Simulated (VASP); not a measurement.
**TaN: single point with PBE**

Crystal: TaN.

```
Ta N
1.0
    -4.41727   -4.41727    4.41727
     4.41727   -4.41727   -4.41727
     4.41727    4.41727    4.41727
Ta N
16 16
Cartesian
  4.4173 -2.2086 0.0000
  6.6259 0.0000 0.0000
  2.2086 -2.2086 2.2086
  4.4173 0.0000 2.2086
  2.2086 -2.2086 -2.2086
  0.0000 -6.6259 0.0000
  2.2086 -4.4173 0.0000
  2.2086 2.2086 2.2086
  0.0000 -2.2086 4.4173
  2.2086 0.0000 4.4173
  0.0000 -2.2086 0.0000
  2.2086 0.0000 0.0000
  0.0000 -4.4173 2.2086
  0.0000 0.0000 6.6259
  -2.2086 -2.2086 2.2086
  0.0000 0.0000 2.2086
  2.2086 2.2086 4.4173
  0.0000 0.0000 0.0000
  4.4173 -2.2086 2.2086
  2.2086 -4.4173 -2.2086
  4.4173 -2.2086 -2.2086
  -2.2086 -2.2086 4.4173
  0.0000 0.0000 4.4173
  4.4173 2.2086 2.2086
  2.2086 -2.2086 4.4173
  0.0000 -4.4173 0.0000
  2.2086 -2.2086 0.0000
  4.4173 0.0000 0.0000
  2.2086 -4.4173 2.2086
  -2.2086 -4.4173 2.2086
  0.0000 -2.2086 2.2086
  2.2086 0.0000 2.2086
```

- Program: VASP 6.6.1
- Task: single point
- Functional: PBE
- Potentials or basis: VASP PAW PBE potentials, release 64 (Ta_pv, N)
- Cutoff: 520 eV
- k mesh: 4 × 4 × 4, shifted
- Occupations: gaussian, width 0.1 eV
- Spin: no spin polarisation

```
Pressure               : 0.8 GPa
Band gap on the k mesh : zero (bands 128 and 129 overlap by 1.38 eV)
```

Levels at points of the mesh, in eV from the Fermi level:
```csv
k point,band 124,band 125,band 126,band 127,band 128,band 129,band 130,band 131,band 132,band 133
"(0.12, 0.12, 0.12)",-1.13,-0.41,-0.41,-0.41,-0.36,-0.36,-0.36,-0.08,-0.08,-0.08
```

Wall time 16 min on 1 thread of Intel(R) Xeon(R) Platinum 8488C (Sapphire Rapids) (shared host), peak memory 0.6 GiB.

Caveat: spin-orbit coupling is left out, which moves the levels of the heavy elements.
